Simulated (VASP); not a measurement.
A run of VASP 6.6.1:

The input INCAR:

```
SYSTEM = CrCuO2
PREC     = Accurate       ! precision mode
ENCUT    = 600            ! plane-wave cutoff, eV
EDIFF    = 1E-6           ! SCF threshold, eV
ISMEAR   = -1             ! smearing method
SIGMA    = 0.08           ! smearing width, eV
LREAL    = .False.        ! projectors in reciprocal space
LASPH    = .True.         ! aspherical terms in the spheres
NELM     = 200            ! most SCF steps
ALGO     = Normal         ! electronic algorithm
ISIF     = 2              ! what is computed and relaxed
LWAVE    = .False.        ! write WAVECAR
LCHARG   = .False.        ! write CHGCAR
ISPIN    = 2              ! spin polarisation
MAGMOM   = 3 0 0 0        ! initial moments
LORBIT   = 11             ! projections on sites
LMAXMIX  = 4              ! l up to which the mixer works
GGA      = PS             ! functional
NBANDS   = 30             ! bands
GGA_COMPAT= .False.
```

File KPOINTS:

```
Automatic mesh
0
Gamma
  11 11 11
  0 0 0
```

Contents of POSCAR:

```
CrCuO2
1.0
    1.4563506678      0.8408244501      5.5836408197
   -1.4563506678      0.8408244501      5.5836408197
    0.0000000000     -1.6816489002      5.5836408197
Cr Cu O
1 1 2
Direct
    0.5000000000      0.5000000000      0.5000000000
    0.0000000000      0.0000000000      0.0000000000
    0.1079200000      0.1079200000      0.1079200000
    0.8920800000      0.8920800000      0.8920800000
```

Potentials or basis: VASP PAW PBE potentials, release 64 (Cr_pv, Cu, O).

Run with:

```console
$ cat potpaw_PBE.64/Cr_pv/POTCAR potpaw_PBE.64/Cu/POTCAR potpaw_PBE.64/O/POTCAR > POTCAR
$ mpirun -np 1 vasp_std > vasp.out
```

Hardware: 1 thread of Intel(R) Xeon(R) 6975P-C (Granite Rapids) (shared host).

**Question.** Estimate the wall time of this run.

**Answer.** It took 8.6 min on 1 thread of Intel(R) Xeon(R) 6975P-C (Granite Rapids), with other jobs on the host, peak memory 0.65 GiB. Counts: scf iterations 14, k points 146.
